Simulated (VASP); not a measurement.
# InCo2Cl6: single point with r2SCAN+U

Crystal: InCo2Cl6.

```
Co In Cl
1.0
     0.00000    5.08674    5.08674
     5.08674    0.00000    5.08674
     5.08674    5.08674    0.00000
Co In Cl
2 1 6
Direct
  0.25000 0.25000 0.25000
  0.75000 0.75000 0.75000
  0.50000 0.50000 0.50000
  0.28940 0.71060 0.28940
  0.28940 0.71060 0.71060
  0.71060 0.28940 0.71060
  0.71060 0.28940 0.28940
  0.28940 0.28940 0.71060
  0.71060 0.71060 0.28940
```

| Item | Value |
| --- | --- |
| Program | VASP 6.6.1 |
| Task | single point |
| Functional | r2SCAN |
| Potentials or basis | VASP PAW PBE potentials, release 64 (Co, In_d, Cl) |
| Cutoff | 520 eV |
| k mesh | 3 × 3 × 3 |
| Occupations | fermi-dirac, width 0.1 eV |
| Spin | no spin polarisation |
| Hubbard terms | Co d U = 1.0 eV |
| Dipole correction | no |
| Further INCAR settings | ALGO = Normal; EDIFF = 1e-07; NBANDS = 46 |

The pressure is 15.4 GPa and the largest force is 7.924 eV/Å. The band gap on the k mesh is zero (an odd number of electrons rules out a gap without spin polarisation).

Forces in eV/Å, atoms in the order of the input:
```
Co   0.000  0.000  0.000
Co   0.000  0.000  0.000
In   0.000  0.000  0.000
Cl   0.000 -7.924  0.000
Cl   7.924  0.000  0.000
Cl   0.000  7.924  0.000
Cl  -7.924  0.000  0.000
Cl   0.000  0.000 -7.924
Cl   0.000  0.000  7.924
```

Levels at points of the mesh, in eV from the Fermi level:
| k point | band 35 | band 36 | band 37 | band 38 | band 39 | band 40 | band 41 | band 42 |
| --- | --- | --- | --- | --- | --- | --- | --- | --- |
| (0.00, 0.00, 0.00) | -0.12 | -0.12 | -0.10 | -0.10 | -0.10 | 1.15 | 1.50 | 6.50 |

Eigenvalues of the final occupation matrices:
```
    site  spin  trace               eigenvalues
site 1 d     1   3.71  0.60 0.60 0.60 0.95 0.95
site 1 d     2   3.71  0.60 0.60 0.60 0.95 0.95
site 2 d     1   3.71  0.60 0.60 0.60 0.95 0.95
site 2 d     2   3.71  0.60 0.60 0.60 0.95 0.95
```

Run time: 16 min on 1 thread of Intel(R) Xeon(R) Platinum 8175M CPU @ 2.50GHz (Skylake/Cascade Lake), with other jobs on the host, peak memory 0.45 GiB.

Caveat: the cell stands under pressure; the PAW data sets were made with another functional, which shifts forces and pressure a little; spin-orbit coupling is left out, which moves the levels of the heavy elements; an odd number of electrons without spin polarisation forces a metal; a magnetic or distorted state may lie lower; the run has no spin polarisation; U without spin polarisation on a metal has little footing. Spin polarisation is off, so any magnetic state and its effect on volume and gap are missing.
